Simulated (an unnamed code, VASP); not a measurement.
Fe in VASP and in the unnamed code

```xyz
1
Lattice="0.0000 1.9546 1.9781 1.5084 0.0000 1.9781 1.5084 1.9546 0.0000" Properties=species:S:1:pos:R:3 pbc="T T T"
Fe    0.0000    0.0000    0.0000
```

Change from the starting cell: volume scaled by 1.02, PAW files.

Alike in both runs: task electric field gradients; functional PBE; k mesh 16 × 16 × 16; occupations fermi-dirac, width 0.05 eV; collinear spin.

|  | VASP | unnamed code |
| --- | --- | --- |
| version | VASP 6.6.1 | unnamed code |
| potentials or method | VASP PAW PBE potentials, release 64 (Fe) | PAW with the unnamed code's default frozen-core files, scalar-relativistic |
| plane-wave cutoff (eV) | 520 | 420 |
| valence electrons in the cell | 8 | 16 |

```csv
,VASP,unnamed code,unnamed code less VASP
pressure (GPa),-3.7,-3.8,-0.17
"traceless stress, the component that is largest in VASP (GPa)",-5.03,-5.06,-0.031
net moment per atom (μB),2.27,2.24,-0.029
size of the moment on the site where the two differ most (μB),2.27,2.29,+0.020
size of Vzz on the site where it differs most (V/Å²),5.6,6.4,+0.77
```

Site moments also hang on the region over which each program counts them. VASP's potentials hold 8 valence electrons a cell and the unnamed code's 16, so a difference there can come from the potentials and not from the codes.

Cost of the runs:

- unnamed code: 23 s of wall time on 1 thread of an Arm Neoverse V1, started by `dft run input.yaml --threads 1 --pin off --max-ram 3072MiB --backend cpu --events-out ev --progress --plain --runs-dir out`.

Each time is that of a single run on a host shared with other jobs, which can slow it. A run may also have computed things that aren't shown. The unnamed code was a development build. These times show the scale of the cost.
